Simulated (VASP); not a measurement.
A run of VASP 6.6.1 is set up as follows.

INCAR

```
PREC = Accurate
ENCUT = 500
EDIFF = 1E-6
ISMEAR = 0
SIGMA = 0.05
LREAL = False
LASPH = True
NELM = 120
ALGO = Normal
ISIF = 2
LWAVE = False
LCHARG = True
GGA = PS
LELF = True
LVHAR = True
NBANDS = 15
GGA_COMPAT = False
```

The input KPOINTS:

```
regular mesh
0
Gamma
  4 4 4
```

File POSCAR:

```
RaTe
1.0
    4.9984712579      0.0000000000      0.0000000000
   -2.4992356290      4.3288030894      0.0000000000
    0.0000000000      0.0000000000      4.5033108366
Ra Te
1 1
Direct
    0.0000000000      0.0000000000      0.0000000000
    0.6666666667      0.3333333333      0.5000000000
```

Potentials or basis: VASP PAW PBE potentials, release 64 (Ra_sv, Te).

Command:

```bash
$ cat potpaw_PBE.64/Ra_sv/POTCAR potpaw_PBE.64/Te/POTCAR > POTCAR
$ mpirun -np 1 vasp_std > vasp.out
```

(1) Predict the pressure.

(2) Predict the band gap on the k mesh.

Answers

(1) -1.7 GPa.

(2) 1.47 eV.

Caveat: the PAW data sets were made with another functional, which shifts forces and pressure a little; spin-orbit coupling is left out, which moves the levels of the heavy elements.

The PBEsol single point behind this (2 atoms in its input) took 25 s on one MPI rank of Intel Xeon 8259CL. The host was shared with other jobs.
